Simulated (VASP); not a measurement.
# SmNb (P4/nmm) in VASP: further runs

The runs below take SmNb through single point, with PBE.

All numbers are computed with VASP 6.6.1; they aren't measurements. Logs are shortened: lines on timing, memory, paths and dates and some standing lists are left out, and cuts for length are marked.

### 1 The cell of the first run

It takes space group P4/nmm (No. 129, tetragonal). Conventional cell: a = 3.489 Å, b = 3.489 Å, c = 8.133 Å, α = 90.00°, β = 90.00°, γ = 90.00°. Within 4.2 Å of Sm (site symmetry 4mm) lie 5 Nb at 3.19 to 3.33 Å and 8 Sm at 3.49 to 3.72 Å. Nb (site symmetry 4mm) has 8 Nb at 2.79 to 3.49 Å and 5 Sm at 3.19 to 3.33 Å within 3.7 Å.

### 2 Single point, PBE (24.75 Å³/atom)

File INCAR:

```
SYSTEM = SmNb
  ALGO = Normal
  EDIFF = 1E-6
  ENCUT = 500
  GGA = PE
  GGA_COMPAT = .FALSE.
  ISIF = 2
  ISMEAR = 0
  LASPH = .TRUE.
  LCHARG = .TRUE.
  LELF = .TRUE.
  LMAXMIX = 6
  LREAL = .FALSE.
  LVHAR = .TRUE.
  LWAVE = .FALSE.
  NBANDS = 32
  NELM = 200
  PREC = Accurate
  SIGMA = 0.1
```

File KPOINTS:

```
k-points
0
G
  10 10 6
  0 0 0
```

File POSCAR:

```
SmNb
1.0
    3.4886831953      0.0000000000      0.0000000000
    0.0000000000      3.4886831953      0.0000000000
    0.0000000000      0.0000000000      8.1325149491
Sm Nb
2 2
Direct
    0.5000000000      0.0000000000      0.8288560633
    0.0000000000      0.5000000000      0.1711439367
    0.5000000000      0.0000000000      0.4193276752
    0.0000000000      0.5000000000      0.5806723248
```

Potentials or basis: VASP PAW PBE potentials, release 64 (Sm_3, Nb_sv), 4f in core.

Run with:

```console
> cat potpaw_PBE.64/Sm_3/POTCAR potpaw_PBE.64/Nb_sv/POTCAR > POTCAR
> mpirun -np 1 vasp_std > vasp.out
```

OUTCAR:

```text
SYSTEM = SmNb
   EDIFF = 1E-6
   ENCUT = 500
   GGA = PE
   ISIF = 2
   ISMEAR = 0
   LASPH = .TRUE.
   LREAL = .FALSE.
   NELM = 200
   PREC = Accurate

 ion  position               nearest neighbor table
   1  0.500  0.000  0.829-   4 3.19   4 3.19   4 3.19   4 3.19   3 3.33   2 3.72   2 3.72   2 3.72
                             2 3.72
   2  0.000  0.500  0.171-   3 3.19   3 3.19   3 3.19   3 3.19   4 3.33   1 3.72   1 3.72   1 3.72
                             1 3.72
   3  0.500  0.000  0.419-   4 2.79   4 2.79   4 2.79   4 2.79   2 3.19   2 3.19   2 3.19   2 3.19
                             1 3.33
   4  0.000  0.500  0.581-   3 2.79   3 2.79   3 2.79   3 2.79   1 3.19   1 3.19   1 3.19   1 3.19
                             2 3.33

  LATTYP: Found a simple tetragonal cell.
 ALAT       =     3.4886831953
 C/A-ratio  =     2.3311130572

  Lattice vectors:

 A1 = (   3.4886831953,   0.0000000000,   0.0000000000)
 A2 = (   0.0000000000,   3.4886831953,   0.0000000000)
 A3 = (   0.0000000000,   0.0000000000,   8.1325149491)

Analysis of symmetry for initial positions (statically):
=====================================================================
 Subroutine PRICEL returns:
 Original cell was already a primitive cell.

 Routine SETGRP: Setting up the symmetry group for a
 simple tetragonal supercell.

 Subroutine GETGRP returns: Found 16 space group operations
 (whereof  8 operations were pure point group operations)
 out of a pool of 16 trial point group operations.

The static configuration has the point symmetry D_2d.
 The point group associated with its full space group is D_4h.

Analysis of symmetry for dynamics (positions and initial velocities):
=====================================================================
 Subroutine PRICEL returns:
 Original cell was already a primitive cell.

 Routine SETGRP: Setting up the symmetry group for a
 simple tetragonal supercell.

 Subroutine GETGRP returns: Found 16 space group operations
 (whereof  8 operations were pure point group operations)
 out of a pool of 16 trial point group operations.

The dynamic configuration has the point symmetry D_2d.
 The point group associated with its full space group is D_4h.

 Subroutine INISYM returns: Found 16 space group operations
 (whereof  8 operations are pure point group operations),
 and found     1 'primitive' translations

----------------------------------------------------------------------------------------

                                     Primitive cell

  volume of cell :      98.9801

  direct lattice vectors                    reciprocal lattice vectors
     3.488683195  0.000000000  0.000000000     0.286641103  0.000000000  0.000000000
     0.000000000  3.488683195  0.000000000     0.000000000  0.286641103  0.000000000
     0.000000000  0.000000000  8.132514949     0.000000000  0.000000000  0.122963192

  length of vectors
     3.488683195  3.488683195  8.132514949     0.286641103  0.286641103  0.122963192

  position of ions in fractional coordinates (direct lattice)
     0.500000000  0.000000000  0.828856063
     0.000000000  0.500000000  0.171143937
     0.500000000  0.000000000  0.419327675
     0.000000000  0.500000000  0.580672325

  ion indices of the primitive-cell ions
   primitive index   ion index
                 1           1
                 2           2
                 3           3
                 4           4

----------------------------------------------------------------------------------------

 KPOINTS: k-points

Automatic generation of k-mesh.
 Grid dimensions read from file:
 generate k-points for:   10   10    6

 Generating k-lattice:

  Cartesian coordinates                     Fractional coordinates (reciprocal lattice)
     0.028664110  0.000000000  0.000000000     0.100000000  0.000000000  0.000000000
     0.000000000  0.028664110  0.000000000     0.000000000  0.100000000  0.000000000
     0.000000000  0.000000000  0.020493865     0.000000000  0.000000000  0.166666667

  Length of vectors
     0.028664110  0.028664110  0.020493865

  Shift w.r.t. Gamma in fractional coordinates (k-lattice)
     0.000000000  0.000000000  0.000000000

 Subroutine IBZKPT returns following result:
 ===========================================

 Found     84 irreducible k-points:

 Following reciprocal coordinates:
            Coordinates               Weight
  0.000000  0.000000  0.000000      1.000000
  0.100000  0.000000  0.000000      4.000000
  0.200000  0.000000  0.000000      4.000000
  0.300000  0.000000  0.000000      4.000000
  0.400000  0.000000  0.000000      4.000000
  0.500000  0.000000  0.000000      2.000000
[... 16 lines left out ...]
  0.100000  0.000000  0.166667      8.000000
  0.200000  0.000000  0.166667      8.000000
 [... further k-points ...]
   k-points           NKPTS =     84   k-points in BZ     NKDIM =     84   number of bands    NBANDS=     32
   number of dos      NEDOS =    301   number of ions     NIONS =      4
   total plane-waves  NPLWV =  47040
   dimension x,y,z NGX =    28 NGY =   28 NGZ =   60
   dimension x,y,z NGXF=    56 NGYF=   56 NGZF=  120
   ions per type =               2   2
   NGX,Y,Z   is equivalent  to a cutoff of  13.34, 13.34, 12.27 a.u.
   NGXF,Y,Z  is equivalent  to a cutoff of  26.69, 26.69, 24.53 a.u.
 SYSTEM =  SmNb
   PREC   = accura    normal or accurate (medium, high low for compatibility)
   ISTART =      0    job   : 0-new  1-cont  2-samecut
   ICHARG =      2    charge: 1-file 2-atom 10-const
   ISPIN  =      1    spin polarized calculation?
   LNONCOLLINEAR =      F non collinear calculations
   LSORBIT =      F    spin-orbit coupling
   LASPH  =      T    aspherical Exc in radial PAW
   ENCUT  =  500.0 eV  36.75 Ry    6.06 a.u.   6.36  6.36 14.83*2*pi/ulx,y,z
   NELM   =    200;   NELMIN=  2; NELMDL= -5     # of ELM steps
   EDIFF  = 0.1E-05   stopping-criterion for ELM
   LREAL  =      F    real-space projection
   EDIFFG = 0.1E-04   stopping-criterion for IOM
   NSW    =      0    number of steps for IOM
   IBRION =     -1    ionic relax: 0-MD 1-quasi-New 2-CG
   NFREE  =      0    steps in history (QN), initial steepest desc. (CG)
   ISIF   =      2    stress and relaxation
   ISYM   =      2    0-nonsym 1-usesym 2-fastsym
   POTIM  = 0.5000    time-step for ionic-motion
   TEBEG  =    0.0;   TEEND  =   0.0 temperature during run
   PSTRESS=    0.0 pullay stress
   NELECT =      48.0000    total number of electrons
   NUPDOWN=      -1.0000    fix difference up-down
   EMIN   =  10.00;   EMAX   =-10.00  energy-range for DOS
   EFERMI =   0.00;   METHOD = LEGACY
   ISMEAR =     0;   SIGMA  =   0.10  broadening in eV -4-tet -1-fermi 0-gaus
   EFERMI_NEDOS =   21; number of points for ismear=-14 and -15
   IALGO  =     38    algorithm
   IMIX   =      4    mixing-type and parameters
     AMIX     =   0.40;   BMIX     =  1.00
     AMIX_MAG =   1.60;   BMIX_MAG =  1.00
  volume/ion in A,a.u.               =      24.75       166.99
  Fermi-wavevector in a.u.,A,eV,Ry     =   1.286192  2.430551 22.507993  1.654291
  Thomas-Fermi vector in A             =   2.418282
   LORBIT       =      0    0 simple, 1 ext, 2 COOP (PROOUT), +10 PAW based schemes
   GGA     = PE    functional components
   LHFCALC =     F    Hartree Fock is set to
   AEXX    =    0.0000 exact exchange contribution
   IVDW    =     0    specifies the selected vdW correction
   LEPSILON=     F    determine dielectric tensor
   LRPA    =     F    only Hartree local field effects (RPA)
 non-spin polarized calculation
 Gauss-broadening in eV      SIGMA  =   0.10
  energy-cutoff  :      500.00
  volume of cell :       98.98
 maximum number of plane-waves:      2538
 NGX is ok and might be reduce to    28

 number of electron      48.0000004 magnetization

 Free energy of the ion-electron system (eV)
  ---------------------------------------------------
  ext. energy  EPLUGINS =         0.00000000
  ---------------------------------------------------
  free energy    TOTEN  =       -28.92497174 eV

  energy without entropy =      -28.89899109  energy(sigma->0) =      -28.91198141

 E-fermi :   6.2864     XC(G=0): -10.9460

 val. band max:        6.2792360696   @ k =   0.4000   0.1000   0.3333
 cond. band min:       6.2887182118   @ k =   0.3000   0.0000   0.5000
 fundamental gap:      0.0094821422
 Fermi energy:         6.2864361119

 k-point     1 :       0.0000    0.0000    0.0000
  band No.  band energies     occupation
      1     -48.2005      2.00000
      2     -47.9328      2.00000
      3     -34.4556      2.00000
      4     -34.4097      2.00000
      5     -24.4141      2.00000
      6     -24.4141      2.00000
[... 24 lines left out ...]
     31       8.9731      0.00000
     32       9.1817      0.00000

 k-point     2 :       0.1000    0.0000    0.0000
  band No.  band energies     occupation
      1     -48.1931      2.00000
      2     -47.9385      2.00000
      3     -34.4496      2.00000
      4     -34.4059      2.00000
      5     -24.4465      2.00000
      6     -24.3966      2.00000
[... 24 lines left out ...]
     31       8.6644      0.00000
     32       9.2324      0.00000

 k-point     3 :       0.2000    0.0000    0.0000
  band No.  band energies     occupation
      1     -48.1721      2.00000
      2     -47.9554      2.00000
      3     -34.4336      2.00000
      4     -34.3964      2.00000
      5     -24.5102      2.00000
      6     -24.4149      2.00000
[... 24 lines left out ...]
     31       8.5086      0.00000
     32       9.1581      0.00000

 k-point     4 :       0.3000    0.0000    0.0000
  band No.  band energies     occupation
      1     -48.1399      2.00000
      2     -47.9823      2.00000
      3     -34.4128      2.00000
      4     -34.3856      2.00000
      5     -24.5639      2.00000
      6     -24.4696      2.00000
[... 654 lines left out ...]
     31       9.0682      0.00000
     32       9.1756      0.00000

 k-point    23 :       0.1000    0.0000    0.1667
  band No.  band energies     occupation
      1     -48.1931      2.00000
      2     -47.9385      2.00000
      3     -34.4499      2.00000
      4     -34.4056      2.00000
      5     -24.4465      2.00000
      6     -24.3966      2.00000
[... 24 lines left out ...]
     31       8.8293      0.00000
     32       9.1514      0.00000

 k-point    24 :       0.2000    0.0000    0.1667
  band No.  band energies     occupation
      1     -48.1721      2.00000
      2     -47.9554      2.00000
      3     -34.4339      2.00000
      4     -34.3961      2.00000
      5     -24.5102      2.00000
      6     -24.4149      2.00000
[... 24 lines left out ...]
     31       8.5971      0.00000
     32       9.1927      0.00000

 [... further k-points ...]
[... 5 lines left out ...]
  --------------------------------------------------------------------------------------
  -------------------------------------------------------------------------------------
  Total        1.1580065      1.1580065      1.1930705      0.0000000      0.0000000     -0.0000000
  in kB       18.7444913     18.7444913     19.3120664      0.0000000      0.0000000     -0.0000000
  external PRESSURE =      18.9336830 kB  Pullay stress =       0.0000000 kB

 VOLUME and BASIS-vectors are now :
 -----------------------------------------------------------------------------
  energy-cutoff  :      500.00
  volume of cell :       98.98
      direct lattice vectors                 reciprocal lattice vectors
     3.488683195  0.000000000  0.000000000     0.286641103  0.000000000  0.000000000
     0.000000000  3.488683195  0.000000000     0.000000000  0.286641103  0.000000000
     0.000000000  0.000000000  8.132514949     0.000000000  0.000000000  0.122963192

 POSITION                                       TOTAL-FORCE (eV/Angst)
 -----------------------------------------------------------------------------------
      1.74434      0.00000      6.74068        -0.000000      0.000000      0.000967
      0.00000      1.74434      1.39183         0.000000      0.000000     -0.000967
      1.74434      0.00000      3.41019         0.000000      0.000000      0.032954
      0.00000      1.74434      4.72233        -0.000000      0.000000     -0.032954
 -----------------------------------------------------------------------------------
    total drift:                                0.000000      0.000000      0.000000

  FREE ENERGIE OF THE ION-ELECTRON SYSTEM (eV)
  ---------------------------------------------------
  free  energy   TOTEN  =       -28.9249717389 eV

  energy  without entropy=      -28.8989910891  energy(sigma->0) =      -28.91198141
```

Run time: 4.4 min. Hardware: 1 thread of AMD EPYC 7R13 (Zen 3), shared host; peak memory 0.32 GiB.

What came out:

* Free energy: -28.9250 eV
* Pressure: 1.9 GPa
* Largest force: 0.033 eV/Å
* Band gap on the k mesh: zero (bands 24 and 25 overlap by 1.15 eV)

Forces in eV/Å, atoms in the order of the input:
```
Sm   0.000  0.000  0.001
Sm   0.000  0.000 -0.001
Nb   0.000  0.000  0.033
Nb   0.000  0.000 -0.033
```

Caveat: spin-orbit coupling is left out, which moves the levels of the heavy elements; the 4f electrons are frozen in the core, so they carry no moment and show no levels.

### 3 Single point, PBE

This run uses another cell than the first one, of 25.51 Å³/atom.

File INCAR:

```
PREC = Accurate
ENCUT = 500
EDIFF = 1E-6
ISMEAR = 0
SIGMA = 0.1
LREAL = F
LASPH = T
NELM = 200
ALGO = Normal
ISIF = 2
LWAVE = F
LCHARG = T
GGA = PE
LELF = T
LVHAR = T
NBANDS = 32
GGA_COMPAT = F
LMAXMIX = 6
```

File KPOINTS:

```
regular mesh
0
Gamma
  10 10 6
```

File POSCAR:

```
SmNb
1.0
    3.5169544761      0.0000000000      0.0000000000
    0.0000000000      3.5169544761      0.0000000000
    0.0000000000      0.0000000000      8.2497864925
Sm Nb
2 2
Direct
    0.5000000000      0.0000000000      0.8253256243
    0.0000000000      0.5000000000      0.1746743757
    0.5000000000      0.0000000000      0.4212303193
    0.0000000000      0.5000000000      0.5787696807
```

Potentials or basis: VASP PAW PBE potentials, release 64 (Sm_3, Nb_sv), 4f in core.

Run with:

```console
> cat potpaw_PBE.64/Sm_3/POTCAR potpaw_PBE.64/Nb_sv/POTCAR > POTCAR
> mpirun -np 1 vasp_std > vasp.out
```

Run time: 4.9 min. Hardware: 1 thread of AMD EPYC 7R13 (Zen 3), shared host; peak memory 0.33 GiB.

Results (log left out):

```yaml
Free_energy: -28.9467 eV
Pressure: 0.2 GPa
Largest_force: 0.027 eV/Å
Band_gap_on_the_k_mesh: zero (bands 24 and 25 overlap by 1.18 eV)
```

Forces in eV/Å, atoms in the order of the input:
```
Sm   0.000  0.000  0.001
Sm   0.000  0.000 -0.001
Nb   0.000  0.000  0.027
Nb   0.000  0.000 -0.027
```

Stress tensor (GPa, compression positive):
```
0.13 0.00 0.00
0.00 0.13 0.00
0.00 0.00 0.22
```

Levels at points of the mesh, in eV from the Fermi level:
| k point | band 21 | band 22 | band 23 | band 24 | band 25 | band 26 | band 27 | band 28 |
| --- | --- | --- | --- | --- | --- | --- | --- | --- |
| (0.00, 0.00, 0.00) | -2.15 | -0.44 | -0.14 | -0.08 | 0.69 | 0.69 | 0.99 | 0.99 |
| (0.50, 0.00, 0.00) | -1.09 | -1.09 | -0.23 | -0.23 | 0.19 | 0.19 | 1.98 | 1.98 |
| (0.50, 0.50, 0.00) | -1.01 | -1.01 | -0.93 | -0.93 | -0.23 | -0.23 | 2.53 | 2.53 |
| (0.00, 0.00, 0.50) | -2.03 | -1.01 | -0.08 | 0.71 | 0.71 | 0.76 | 0.79 | 0.79 |
| (0.50, 0.00, 0.50) | -1.04 | -1.04 | -0.17 | -0.17 | 0.54 | 0.54 | 1.45 | 1.45 |
| (0.50, 0.50, 0.50) | -1.59 | -1.59 | -0.63 | -0.63 | 0.76 | 0.76 | 1.46 | 1.46 |

Caveat: spin-orbit coupling is left out, which moves the levels of the heavy elements; the 4f electrons are frozen in the core, so they carry no moment and show no levels.
